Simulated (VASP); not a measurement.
The system is Co.

```
CELL_PARAMETERS angstrom
3.23218 0.00000 0.00000
-1.61609 2.79915 0.00000
0.00000 0.00000 3.66702
ATOMIC_POSITIONS crystal
Co 0.22540 0.00000 0.33333
Co 0.00000 0.22540 0.66667
Co 0.77460 0.77460 0.00000
```

```yaml
Program: VASP 6.6.1
Task: relaxation of cell and atoms
Functional: PBEsol
Potentials_or_basis: VASP PAW PBE potentials, release 64 (Co)
Cutoff: 600 eV
k_mesh: 6 × 6 × 6
Occupations: gaussian, width 0.1 eV
Spin: no spin polarisation
```

At the start: pressure 55.0 GPa; volume 11.06 Å³/atom.

**Question.** How do energy, volume and symmetry change on relaxing?

**Answer.** Over 13 steps the energy falls by 1214.1 meV/atom and the volume is 11.28 Å³/atom (+2.0 %); space group P3_121 (No. 152, to 0.1 Å) before, R-3m (No. 166, to 0.1 Å).

Step by step:
```tsv
step	energy change (eV)	largest force (eV/Å)	pressure (GPa)	volume (Å³)
1	0.0000	9.8399	55.04	33.18
2	-0.4215	0.4490	-32.30	54.39
3	-1.3055	0.1251	-32.61	49.69
4	-2.0218	0.0303	-31.29	46.13
5	-2.9961	0.9807	-16.20	39.35
6	-2.9949	1.3458	-12.24	38.57
7	-3.0008	1.1676	-14.22	38.93
8	-3.4596	1.1277	1.60	34.23
9	-3.4827	1.0595	8.79	32.99
10	-3.6309	0.1036	4.50	33.18
11	-3.6342	0.0339	4.02	33.23
12	-3.6344	0.0375	-3.72	34.48
13	-3.6423	0.0048	0.00	33.85
```

Final structure:
```
CELL_PARAMETERS angstrom
3.11899 0.00000 0.00000
-1.55949 2.70112 0.00000
0.00000 0.00000 4.01795
ATOMIC_POSITIONS crystal
Co 0.33309 0.00000 0.33333
Co 0.00000 0.33309 0.66667
Co 0.66691 0.66691 0.00000
```

Caveat: the k points lie up to 0.39 Å⁻¹ apart in the final cell, too coarse for converged energies and pressures of a metal; the PAW data sets were made with another functional, which shifts forces and pressure a little; the run has no spin polarisation.

Time and hardware: the PBEsol cell relaxation behind this (3 atoms in its input) took 6.1 min of wall time on one MPI rank of Intel Xeon 8259CL. Command: `mpirun -np 1 vasp_std > vasp.out`. The host was shared, so the time is rough.
